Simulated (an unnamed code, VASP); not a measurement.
One calculation of Zn3Bi2, two programs

The input INCAR:

```
SYSTEM = Zn3Bi2
PREC = Accurate ; ENCUT = 520
EDIFF = 1E-7 ; ISMEAR = 0
SIGMA = 0.1 ; LREAL = .FALSE.
LASPH = .TRUE. ; NELM = 100
ALGO = Normal ; ISIF = 2
LWAVE = .FALSE. ; LCHARG = .FALSE.
GGA = PE ; NBANDS = 41
```

KPOINTS

```
regular mesh
0
G
  4 4 4
  0 0 0
```

The input POSCAR:

```
Zn3Bi2
1.0
    4.0313408300      0.0000000000      0.0000000000
    0.0000000000      4.0313408300      0.0000000000
    0.0000000000      0.0000000000      5.9376766000
Zn Bi
3 2
Direct
    0.5000000000      0.0000000000      0.9934612500
    0.0000000000      0.5000000000      0.9934612500
    0.0000000000      0.0000000000      0.2721384500
    0.0000000000      0.0000000000      0.7211286400
    0.5000000000      0.5000000000      0.2898103300
```

Input for the unnamed code:

```yaml
crystal:
  lattice:
    - [4.03134083, 0.0, 0.0]
    - [0.0, 4.03134083, 0.0]
    - [0.0, 0.0, 5.9376766]
  atoms:
    - { symbol: Zn, position: [0.5, 0.0, 0.99346125] }
    - { symbol: Zn, position: [0.0, 0.5, 0.99346125] }
    - { symbol: Zn, position: [0.0, 0.0, 0.27213845] }
    - { symbol: Bi, position: [0.0, 0.0, 0.72112864] }
    - { symbol: Bi, position: [0.5, 0.5, 0.28981033] }
basis:
  ecutwfc: 420
kpoints:
  mp_grid: { grid: [4, 4, 4] }
hamiltonian:
  xc: pbe
scf:
  occupations: { method: gaussian, width: 0.1 }
  lower_state_search: "off"
output:
  forces: true
  stress: true
  eigenvalues: true
```

Change from the starting cell: species swapped into the Cu3Te2 type (P4mm, No. 99).

Alike in both runs: task single point; functional PBE; k mesh 4 × 4 × 4; occupations gaussian, width 0.1 eV; no spin polarisation.

|  | VASP | unnamed code |
| --- | --- | --- |
| version | VASP 6.6.1 | unnamed code |
| potentials or method | VASP PAW PBE potentials, release 64 (Zn, Bi_d) | scalar-relativistic, plane waves, PAW |
| plane-wave cutoff (eV) | 520 | 420 |
| valence electrons in the cell | 66 | 66 |

The unnamed code gave:

| Property | Result |
| --- | --- |
| gap on the k mesh at the Fermi level (eV) | none |
| pressure (GPa) | 24.9 |
| traceless stress, the component that is largest in VASP (GPa) | 1.35 |
| rms of the force components (eV/Å) | 1.068 |

Which values does VASP return?

gap on the k mesh at the Fermi level (eV): none; pressure (GPa): 25.1; traceless stress, the component that is largest in VASP (GPa): 1.36; rms of the force components (eV/Å): 1.080.

Atom by atom the forces differ by 0.013 eV/Å (rms over components). A gap of «none» marks a metal or a gap that the smearing closes.

The k mesh is coarse, so the values compare programs but aren't converged. Neither program's run includes spin-orbit coupling.

Time and hardware:

|  | unnamed code | VASP |
| --- | --- | --- |
| wall time | 6 s | not given |
| run on | 1 thread | 1 core |
| processor | AMD EPYC 7R13 (Zen 3) | Intel Xeon 8481C |
| launch command | `dft run input.yaml --threads 1 --pin off --max-ram 2560MiB --backend cpu --events-out ev --progress --plain --runs-dir out` | `mpirun -np 1 vasp_std > vasp.out` |

Each run was timed once on a host shared with other jobs, which can slow it. A run may also have computed things that aren't shown. The unnamed code was a development build.
